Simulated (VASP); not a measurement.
# AgI2 (P6/mmm) in VASP: further runs, part 2 of 2

VASP 6.6.1. The steps go on from the part before.

## (3) Relaxation of cell and atoms, PBE

This run uses another cell than the first one, of 37.71 Å³/atom, 1.048 times its volume.

INCAR

```
PREC     = Accurate       # precision mode
ENCUT    = 600            # plane-wave cutoff, eV
EDIFF    = 1E-6           # SCF threshold, eV
ISMEAR   = 0              # smearing method
SIGMA    = 0.1            # smearing width, eV
LREAL    = False          # projectors in reciprocal space
LASPH    = True           # aspherical terms in the spheres
NELM     = 80             # most SCF steps
ALGO     = Normal         # electronic algorithm
ISIF     = 3              # what is computed and relaxed
LWAVE    = False          # write WAVECAR
LCHARG   = False          # write CHGCAR
GGA      = PE             # functional
IBRION   = 2              # ionic algorithm
NSW      = 90             # ionic steps
EDIFFG   = -0.04          # ionic threshold
```

KPOINTS

```
regular mesh
0
Gamma
  6 6 4
```

POSCAR

```
AgI2
1.0
    4.9460037344      0.0000000000      0.0000000000
   -2.4730018672      4.2833648812      0.0000000000
    0.0000000000      0.0000000000      5.3403694807
Ag I
1 2
Direct
    0.0000000000      0.0000000000      0.0000000000
    0.3333333333      0.6666666667      0.5000000000
    0.6666666667      0.3333333333      0.5000000000
```

Potentials or basis: VASP PAW PBE potentials, release 64 (Ag, I).

Run with:

```bash
$ cat potpaw_PBE.64/Ag/POTCAR potpaw_PBE.64/I/POTCAR > POTCAR
$ mpirun -np 1 vasp_std > vasp.out
```

OUTCAR:

```text
PREC = Accurate
   ENCUT = 600
   EDIFF = 1E-6
   ISMEAR = 0
   LREAL = False
   LASPH = True
   NELM = 80
   ISIF = 3
   GGA = PE
   IBRION = 2
   NSW = 90
   EDIFFG = -0.04

 ion  position               nearest neighbor table
   1  0.000  0.000  0.000-
   2  0.333  0.667  0.500-   3 2.86   3 2.86   3 2.86
   3  0.667  0.333  0.500-   2 2.86   2 2.86   2 2.86

  LATTYP: Found a hexagonal cell.
 ALAT       =     4.9460037344
 C/A-ratio  =     1.0797342193

  Lattice vectors:

 A1 = (   4.9460037344,   0.0000000000,   0.0000000000)
 A2 = (  -2.4730018672,   4.2833648812,   0.0000000000)
 A3 = (   0.0000000000,   0.0000000000,   5.3403694807)

Analysis of symmetry for initial positions (statically):
=====================================================================
[... 675 lines left out ...]
      6       2.3821      2.00000
[... 8 lines left out ...]
     15       9.9076      0.00000
     16      11.0677      0.00000

[... ionic steps 4 to 10 ...]

--------------------------------------- Ionic step       11  -------------------------------------------

 number of electron      24.9999995 magnetization

------------------------ aborting loop because EDIFF is reached ----------------------------------------
[... 69 lines left out ...]
--------------------------------------- Ionic step       13  -------------------------------------------

 number of electron      25.0000000 magnetization

 Free energy of the ion-electron system (eV)
  ---------------------------------------------------
  ext. energy  EPLUGINS =         0.00000000
  ---------------------------------------------------
  free energy    TOTEN  =        -4.17190387 eV

  energy without entropy =       -4.16539512  energy(sigma->0) =       -4.16864950

 E-fermi :   3.9097     XC(G=0):  -8.6623

 val. band max:        3.8961392977   @ k =   0.1667   0.1667   0.5000
 cond. band min:       3.9150394943   @ k =   0.3333  -0.0000   0.5000
 fundamental gap:      0.0189001966
 Fermi energy:         3.9096944533

 k-point     1 :       0.0000    0.0000    0.0000
  band No.  band energies     occupation
      1      -9.7085      2.00000
      2      -7.7036      2.00000
      3      -0.5885      2.00000
      4      -0.5885      2.00000
      5      -0.0318      2.00000
      6       0.2222      2.00000
[... 418 lines left out ...]
  FREE ENERGIE OF THE ION-ELECTRON SYSTEM (eV)
  ---------------------------------------------------
  free  energy   TOTEN  =        -4.1719038725 eV

  energy  without entropy=       -4.1653951182  energy(sigma->0) =       -4.16864950

 reached required accuracy - stopping structural energy minimisation
```

OSZICAR:

```text
N       E                     dE             d eps       ncg     rms          rms(c)
DAV:   1     0.153868086712E+03    0.15387E+03   -0.10953E+04   672   0.141E+03
DAV:   2     0.571054001605E+01   -0.14816E+03   -0.14530E+03   928   0.242E+02
DAV:   3    -0.250523710330E+01   -0.82158E+01   -0.81428E+01   744   0.612E+01
[... 141 lines left out ...]
DAV:   3    -0.417229979108E+01    0.30612E-02   -0.56053E-03   784   0.477E-01    0.157E-01
DAV:   4    -0.417191708388E+01    0.38271E-03   -0.67508E-04   696   0.191E-01    0.704E-02
DAV:   5    -0.417190280676E+01    0.14277E-04   -0.12584E-04   720   0.119E-01    0.303E-02
DAV:   6    -0.417190343954E+01   -0.63278E-06   -0.29949E-05   672   0.642E-02    0.104E-02
DAV:   7    -0.417190387248E+01   -0.43293E-06   -0.35722E-06   600   0.160E-02
  13 F= -.41719039E+01 E0= -.41686495E+01  d E =-.170845E-02
```

CONTCAR:

```text
AgI2
   1.00000000000000
     5.6198064218326014    0.0000000000000000   -0.0000000000000000
    -2.8099032109163007    4.8668951256537136    0.0000000000000000
     0.0000000000000000   -0.0000000000000000    3.9589297675578718
  Ag              I
     1     2
Direct
     0.0000000000000000    0.0000000000000000    0.0000000000000000
     0.3333333332999970    0.6666666667000030    0.5000000000000000
     0.6666666667000030    0.3333333332999970    0.5000000000000000

  0.00000000E+00  0.00000000E+00  0.00000000E+00
  0.00000000E+00  0.00000000E+00  0.00000000E+00
  0.00000000E+00  0.00000000E+00  0.00000000E+00
```

Run time: 5.2 min. Hardware: 1 thread of Intel Xeon Platinum 8488C (Sapphire Rapids), shared host; peak memory 0.3 GiB.

Results:

```
Free energy                            : -4.1719 eV
Relaxed volume                         : 36.09 Å³/atom
Relaxed cell                           : a = 5.620 Å, b = 5.620 Å, c = 3.959 Å, α = 90.00°, β = 90.00°, γ = 120.00°
Space group after relaxing (to 0.05 Å) : P6/mmm (No. 191)
Energy gained by relaxing              : 515.5 meV/atom
Ionic steps                            : 13
Pressure after relaxing                : 0.0 GPa
```

Step by step:
| step | energy change (eV) | largest force (eV/Å) | pressure (GPa) | volume (Å³) |
| --- | --- | --- | --- | --- |
| 1 | 0.0000 | 0.0000 | 6.88 | 113.14 |
| 2 | -1.0622 | 0.0000 | -0.68 | 140.59 |
| 3 | -1.0757 | 0.0000 | -0.99 | 143.31 |
| 4 | -1.0754 | 0.0000 | -1.49 | 148.79 |
| 5 | -1.0798 | 0.0000 | -1.20 | 145.53 |
| 6 | -1.1962 | 0.0000 | -1.30 | 139.31 |
| 7 | -1.4886 | 0.0000 | -1.32 | 120.48 |
| 8 | -1.4748 | 0.0000 | 11.52 | 82.00 |
| 9 | -1.5132 | 0.0000 | -1.18 | 116.90 |
| 10 | -1.5184 | 0.0000 | -1.04 | 114.32 |
| 11 | -1.5399 | 0.0000 | 0.62 | 104.98 |
| 12 | -1.5448 | 0.0000 | 0.06 | 107.63 |
| 13 | -1.5465 | 0.0000 | 0.02 | 108.28 |

Final structure:
```yaml
crystal:
  lattice:
    - [5.61981, 0.00000, 0.00000]
    - [-2.80990, 4.86690, 0.00000]
    - [0.00000, 0.00000, 3.95893]
  atoms:
    - { symbol: Ag, position: [0.00000, 0.00000, 0.00000] }
    - { symbol: I, position: [0.33333, 0.66667, 0.50000] }
    - { symbol: I, position: [0.66667, 0.33333, 0.50000] }
```

Caveat: spin-orbit coupling is left out, which moves the levels of the heavy elements; an odd number of electrons without spin polarisation forces a metal; a magnetic or distorted state may lie lower.
